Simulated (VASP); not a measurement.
# CuSi32Ni32 (a cell with a defect) in VASP: a series of runs

CuSi32Ni32 (a cell with a defect) is run at these levels: PBE; tasks: single point.

Everything below comes from runs of VASP 6.6.1. Logs are shortened: lines on timing, memory, paths and dates and some standing lists are left out, and cuts for length are marked.

## Step 1: The cell of the first run

The cell holds a defect, 65 atoms: a = 10.277 Å, b = 8.518 Å, c = 11.197 Å, α = 90.00°, β = 90.00°, γ = 52.90°.

## Step 2: Single point, PBE

Contents of INCAR:

```
PREC = Accurate ; ENCUT = 520
EDIFF = 1E-6 ; ISMEAR = 1
SIGMA = 0.1 ; LREAL = Auto
LASPH = True ; NELM = 80
ALGO = Normal ; ISIF = 2
LWAVE = False ; LCHARG = True
GGA = PE ; LELF = True
LVHAR = True ; NBANDS = 268
LUSENCCL = False
```

Contents of KPOINTS:

```
Automatic mesh
0
Gamma
  2 2 2
```

Contents of POSCAR:

```
CuSi32Ni32
1.0
   10.2768180000      0.0000000000      0.0000000000
    5.1384090000      6.7941234500      0.0000000000
    0.0000000000      0.0000000000     11.1970076300
Si Ni Cu
32 32 1
Direct
    0.2023027516      0.4027937095      0.3067894167
    0.4798954459      0.8476071983      0.3067899882
    0.0263290966      0.1252012158      0.2080021789
    0.2767688376      0.6240314267      0.2088408284
    0.2254458929      0.8718507956      0.4608861504
    0.4738823736      0.3698513820      0.4596085911
    0.0312165838      0.6211885615      0.0394380986
    0.2684763640      0.1251996186      0.0220152534
    0.2239749154      0.3753020431      0.7922160891
    0.4740760195      0.8750995449      0.7922163753
    0.0237770369      0.1252007822      0.7051317432
    0.2771736052      0.6249751483      0.7066364237
    0.2222690692      0.8730797743      0.9546434430
    0.4755807459      0.3760981173      0.9552006037
    0.0242039948      0.6276716031      0.5459970000
    0.2775470917      0.1252008385      0.5461891029
    0.7255799748      0.3748237942      0.2936436271
    0.9752020157      0.8755807413      0.2936430674
    0.5556029117      0.1252015922      0.1945010678
    0.7755996502      0.6263716022      0.2088417621
    0.7185327393      0.8805513466      0.4596087662
    0.9720948507      0.3785533120      0.4608863897
    0.5272042207      0.6292141318      0.0394379869
    0.7786126342      0.1252020051      0.0429538633
    0.7232854699      0.3752857158      0.7930921212
    0.9733692102      0.8751179693      0.7930918532
    0.5269872945      0.1252019477      0.7060945328
    0.7769478633      0.6254273618      0.7066370504
    0.7264783283      0.8743049629      0.9551999495
    0.9701482332      0.3773226217      0.9546435836
    0.5266744712      0.6227310178      0.5459962469
    0.7774451374      0.1252019537      0.5459596172
    0.1820381691      0.1252030398      0.3545099527
    0.4432263560      0.6162233147      0.3473645224
    0.0527472307      0.3814728935      0.1546252493
    0.3090202246      0.8689276399      0.1546255863
    0.1891873186      0.6332511211      0.4113548718
    0.4404161986      0.1252007166      0.4078871433
    0.0584369494      0.8753921875      0.0945244209
    0.3094653522      0.3833002001      0.0893003081
    0.1889086561      0.1252013496      0.8372540491
    0.4428550415      0.6249085216      0.8424788853
    0.0577634977      0.3757023004      0.6573641629
    0.3082654259      0.8746996578      0.6573641926
    0.1933025456      0.6248518334      0.9042407925
    0.4446737031      0.1252008361      0.9027142795
    0.0577190027      0.8745744146      0.5953480203
    0.3063361637      0.3763900643      0.5942743425
    0.6956027620      0.1252004365      0.3468170585
    0.9342498740      0.6341803647      0.3473645810
    0.5584904753      0.3843616173      0.1548777648
    0.8176501367      0.8660417081      0.1548772517
    0.6972381773      0.6171516100      0.4113552841
    0.9407514847      0.1252025226      0.4076424889
    0.5675660981      0.8671019763      0.0892997680
    0.8086281154      0.3750111710      0.0945245068
    0.6928355915      0.1252020940      0.8442145106
    0.9425638859      0.6254936234      0.8424788825
    0.5580035457      0.3736388652      0.6575344969
    0.8064399555      0.8767645023      0.6575345597
    0.6929537296      0.6255507725      0.9042410325
    0.9413868530      0.1252017839      0.9049909052
    0.5575253160      0.8740125168      0.5942745469
    0.8070924301      0.3758283182      0.5953483290
    0.3407318099      0.1251993846      0.2059876820
```

Potentials or basis: VASP PAW PBE potentials, release 64 (Si, Ni, Cu).

The run is started by

```sh
> cat potpaw_PBE.64/Si/POTCAR potpaw_PBE.64/Ni/POTCAR potpaw_PBE.64/Cu/POTCAR > POTCAR
> mpirun -np 1 vasp_std > vasp.out
```

OUTCAR:

```text
PREC = Accurate
   ENCUT = 520
   EDIFF = 1E-6
   ISMEAR = 1
   LREAL = Auto
   LASPH = True
   NELM = 80
   ISIF = 2
   GGA = PE

 ion  position               nearest neighbor table
   1  0.202  0.403  0.307-  65 2.20  37 2.22  50 2.26  35 2.37  38 2.42  33 2.55  40 2.64   4 2.66
                            22 3.03   6 3.14
   2  0.480  0.848  0.307-  65 2.20  53 2.22  34 2.26  36 2.37  38 2.42  33 2.55  55 2.64  20 2.66
                             5 3.03  21 3.14
   3  0.026  0.125  0.208-  33 2.29  39 2.32  56 2.32  54 2.40  35 2.43  36 2.43  18 2.66  17 2.66
                            24 3.15
   4  0.277  0.624  0.209-  34 2.28  40 2.30  39 2.34  36 2.38  51 2.41  37 2.42   1 2.66  18 2.66
[... 109 lines left out ...]
  59  0.558  0.374  0.658-  25 2.28  31 2.31  32 2.32  27 2.39   6 2.39  12 2.40  64 2.66  48 2.67
                            42 2.69  57 2.69
  60  0.806  0.877  0.658-  26 2.28  15 2.31  32 2.32  27 2.39  21 2.39  28 2.40  47 2.66  63 2.67
                            58 2.69  57 2.69
  61  0.693  0.626  0.904-  23 2.26  10 2.32  25 2.32  30 2.37  28 2.37  29 2.41  55 2.64  58 2.66
                            42 2.66  56 2.73
  62  0.941  0.125  0.905-  24 2.28  25 2.32  26 2.32  11 2.39  30 2.40  13 2.40  57 2.64  41 2.65
                            56 2.72  39 2.72
  63  0.558  0.874  0.594-  21 2.26  28 2.32  27 2.33  10 2.37  16 2.39  31 2.41  44 2.65  60 2.67
                            53 2.69  38 2.70
  64  0.807  0.376  0.595-  22 2.28  11 2.30  28 2.32  25 2.38  31 2.39  32 2.40  53 2.64  59 2.66
                            43 2.67  54 2.71
  65  0.341  0.125  0.206-   8 2.19   2 2.20   1 2.20  19 2.21  33 2.33  55 2.41  40 2.41  36 2.46
                            35 2.46  38 2.48

  LATTYP: Found a base centered orthorhombic cell.
 ALAT       =    10.2768180000
 B/A-ratio  =     1.3222231726
 C/A-ratio  =     1.0895403256

  Lattice vectors:

 A1 = (   5.1384090000,  -6.7941234500,   0.0000000000)
 A2 = (   5.1384090000,   6.7941234500,   0.0000000000)
 A3 = (   0.0000000000,   0.0000000000,  11.1970076300)

Analysis of symmetry for initial positions (statically):
=====================================================================
 Subroutine PRICEL returns:
 Original cell was already a primitive cell.

 Routine SETGRP: Setting up the symmetry group for a
 base centered orthorhombic supercell.

 Subroutine GETGRP returns: Found  2 space group operations
 (whereof  1 operations were pure point group operations)
 out of a pool of  8 trial point group operations.

The static configuration has the point symmetry C_1 .
 The point group associated with its full space group is C_1h.

Analysis of symmetry for dynamics (positions and initial velocities):
=====================================================================
 Subroutine PRICEL returns:
 Original cell was already a primitive cell.

 Routine SETGRP: Setting up the symmetry group for a
 base centered orthorhombic supercell.

 Subroutine GETGRP returns: Found  2 space group operations
 (whereof  1 operations were pure point group operations)
 out of a pool of  8 trial point group operations.

The dynamic configuration has the point symmetry C_1 .
 The point group associated with its full space group is C_1h.

 Subroutine INISYM returns: Found  2 space group operations
 (whereof  1 operations are pure point group operations),
 and found     1 'primitive' translations

----------------------------------------------------------------------------------------

                                     Primitive cell

  volume of cell :     781.7971

  direct lattice vectors                    reciprocal lattice vectors
    10.276818000  0.000000000  0.000000000     0.097306384 -0.073593011  0.000000000
[... 148 lines left out ...]

 Generating k-lattice:

  Cartesian coordinates                     Fractional coordinates (reciprocal lattice)
     0.048653192 -0.036796505  0.000000000     0.500000000  0.000000000  0.000000000
[... 44 lines left out ...]
   PSTRESS=    0.0 pullay stress
   NELECT =     459.0000    total number of electrons
   NUPDOWN=      -1.0000    fix difference up-down
   EMIN   =  10.00;   EMAX   =-10.00  energy-range for DOS
   EFERMI =   0.00;   METHOD = LEGACY
   ISMEAR =     1;   SIGMA  =   0.10  broadening in eV -4-tet -1-fermi 0-gaus
   EFERMI_NEDOS =   21; number of points for ismear=-14 and -15
   IALGO  =     38    algorithm
   IMIX   =      4    mixing-type and parameters
     AMIX     =   0.40;   BMIX     =  1.00
     AMIX_MAG =   1.60;   BMIX_MAG =  1.00
  volume/ion in A,a.u.               =      12.03        81.17
  Fermi-wavevector in a.u.,A,eV,Ry     =   1.370822  2.590478 25.567425  1.879153
  Thomas-Fermi vector in A             =   2.496574
   LORBIT       =      0    0 simple, 1 ext, 2 COOP (PROOUT), +10 PAW based schemes
   GGA     = PE    functional components
   LHFCALC =     F    Hartree Fock is set to
   AEXX    =    0.0000 exact exchange contribution
   IVDW    =     0    specifies the selected vdW correction
   LEPSILON=     F    determine dielectric tensor
   LRPA    =     F    only Hartree local field effects (RPA)
 non-spin polarized calculation
 Methfessel and Paxton  Order N= 1 SIGMA  =   0.10
  energy-cutoff  :      520.00
  volume of cell :      781.80
 maximum number of plane-waves:     21088
 NGX is ok and might be reduce to    80
   NGX = 39   NGY = 31   NGZ = 41

 number of electron     458.9999992 magnetization

 Free energy of the ion-electron system (eV)
  ---------------------------------------------------
  ext. energy  EPLUGINS =         0.00000000
  ---------------------------------------------------
  free energy    TOTEN  =      -383.12227808 eV

  energy without entropy =     -383.09447823  energy(sigma->0) =     -383.11301146

 E-fermi :  10.3516     XC(G=0): -12.2510

 val. band max:       10.3280860362   @ k =   0.5000   0.0000   0.5000
 cond. band min:      10.3626137814   @ k =   0.5000   0.0000   0.5000
 fundamental gap:      0.0345277452
 Fermi energy:        10.3516237848

 k-point     1 :       0.0000    0.0000    0.0000
  band No.  band energies     occupation
      1      -2.5282      2.00000
      2      -1.4394      2.00000
      3      -1.3985      2.00000
      4      -0.5939      2.00000
      5      -0.5149      2.00000
      6      -0.4347      2.00000
[... 1453 lines left out ...]
    240      11.6651     -0.00000
    241      11.7181     -0.00000
 [bands above 241 left out]

------------------------ aborting loop because EDIFF is reached ----------------------------------------

  FORCE on cell =-STRESS in cart. coord.  units (eV):
  Direction    XX          YY          ZZ          XY          YZ          ZX
  --------------------------------------------------------------------------------------
  -------------------------------------------------------------------------------------
  Total       20.8475570     14.2689359     14.6898537      0.0000000      0.0000000     -1.5861366
  in kB       42.7239777     29.2420690     30.1046775      0.0000000      0.0000000     -3.2505518
  external PRESSURE =      34.0235747 kB  Pullay stress =       0.0000000 kB

 VOLUME and BASIS-vectors are now :
 -----------------------------------------------------------------------------
  energy-cutoff  :      520.00
  volume of cell :      781.80
      direct lattice vectors                 reciprocal lattice vectors
    10.276818000  0.000000000  0.000000000     0.097306384 -0.073593011  0.000000000
     5.138409000  6.794123450  0.000000000     0.000000000  0.147186021  0.000000000
     0.000000000  0.000000000 11.197007630     0.000000000  0.000000000  0.089309576

 POSITION                                       TOTAL-FORCE (eV/Angst)
 -----------------------------------------------------------------------------------
      4.14875      2.73663      3.43512        -0.003238     -0.000404      0.004383
      9.28715      5.75875      3.43513        -0.003238      0.000404      0.004383
      0.91391      0.85063      2.32900         0.002652      0.000000      0.000402
      6.05083      4.23975      2.33839         0.002627      0.001606      0.001839
      6.79679      5.92346      5.16055        -0.001873     -0.002816     -0.001589
      6.77045      2.51282      5.14624         0.000888      0.000647      0.000156
[... 57 lines left out ...]
     10.22550      2.55342      6.66612        -0.012627      0.001835     -0.004939
      4.14496      0.85062      2.30645        -0.017289      0.000000     -0.004133
 -----------------------------------------------------------------------------------
    total drift:                                0.004649     -0.016701      0.000887

  FREE ENERGIE OF THE ION-ELECTRON SYSTEM (eV)
  ---------------------------------------------------
  free  energy   TOTEN  =      -383.1222780751 eV

  energy  without entropy=     -383.0944782329  energy(sigma->0) =     -383.11301146
```

It took 9 min on 1 × NVIDIA H100 80GB with 1 thread of Intel Xeon Platinum 8481C at 2.70GHz (Sapphire Rapids), shared host; peak memory 2.2 GiB.

What came out:

* Free energy: -383.1223 eV
* Pressure: 3.4 GPa
* Largest force: 0.020 eV/Å
* Band gap on the k mesh: zero (an odd number of electrons rules out a gap without spin polarisation)

Forces in eV/Å, atoms in the order of the input:
```
Si  -0.003  0.000  0.004
Si  -0.003  0.000  0.004
Si   0.003  0.000  0.000
Si   0.003  0.002  0.002
Si  -0.002 -0.003 -0.002
Si   0.001  0.001  0.000
Si   0.000  0.005  0.001
Si  -0.009  0.000 -0.007
Si  -0.002  0.001  0.004
Si  -0.002 -0.001  0.004
Si   0.003  0.000  0.000
Si   0.001  0.001 -0.005
Si   0.002  0.000 -0.003
Si   0.004 -0.002 -0.002
Si  -0.001 -0.001  0.003
Si  -0.002  0.000  0.004
Si   0.001 -0.001  0.000
Si   0.001  0.001  0.000
Si   0.010  0.000 -0.006
Si   0.003 -0.002  0.002
Si   0.001 -0.001  0.000
Si  -0.002  0.003 -0.002
Si   0.000 -0.005  0.001
Si  -0.003  0.000  0.003
Si  -0.001 -0.001  0.002
Si  -0.001  0.001  0.002
Si   0.003  0.000 -0.006
Si   0.001 -0.001 -0.005
Si   0.004  0.002 -0.002
Si   0.002  0.000 -0.003
Si  -0.001  0.001  0.003
Si  -0.001  0.000  0.004
Ni   0.018  0.000 -0.006
Ni   0.003 -0.009  0.002
Ni  -0.006 -0.002  0.004
Ni  -0.006  0.002  0.004
Ni   0.018  0.005  0.007
Ni   0.010  0.000 -0.014
Ni  -0.013 -0.002 -0.004
Ni  -0.016 -0.007  0.007
Ni   0.007  0.000 -0.015
Ni   0.013  0.001 -0.001
Ni  -0.013 -0.003  0.006
Ni  -0.013  0.003  0.006
Ni   0.011 -0.002  0.000
Ni   0.014  0.000  0.001
Ni  -0.013 -0.002 -0.005
Ni  -0.012  0.001 -0.004
Ni   0.014  0.000  0.005
Ni   0.003  0.009  0.002
Ni  -0.008  0.012  0.000
Ni  -0.008 -0.012  0.000
Ni   0.018 -0.005  0.007
Ni   0.016  0.000  0.005
Ni  -0.016  0.007  0.007
Ni  -0.013  0.002 -0.004
Ni   0.012  0.000 -0.004
Ni   0.013 -0.001 -0.001
Ni  -0.013 -0.001  0.002
Ni  -0.013  0.001  0.002
Ni   0.011  0.002  0.000
Ni   0.014  0.000  0.001
Ni  -0.012 -0.001 -0.004
Ni  -0.013  0.002 -0.005
Cu  -0.017  0.000 -0.004
```

Caveat: the k points lie up to 0.38 Å⁻¹ apart, too coarse for converged energies and pressures of a metal; an odd number of electrons without spin polarisation forces a metal; a magnetic or distorted state may lie lower. Spin polarisation is off, so any magnetic state and its effect on volume and gap are missing.

[end of part 1 of 2]

The gap in the log of VASP goes by the Fermi energy; the results here count the filled bands.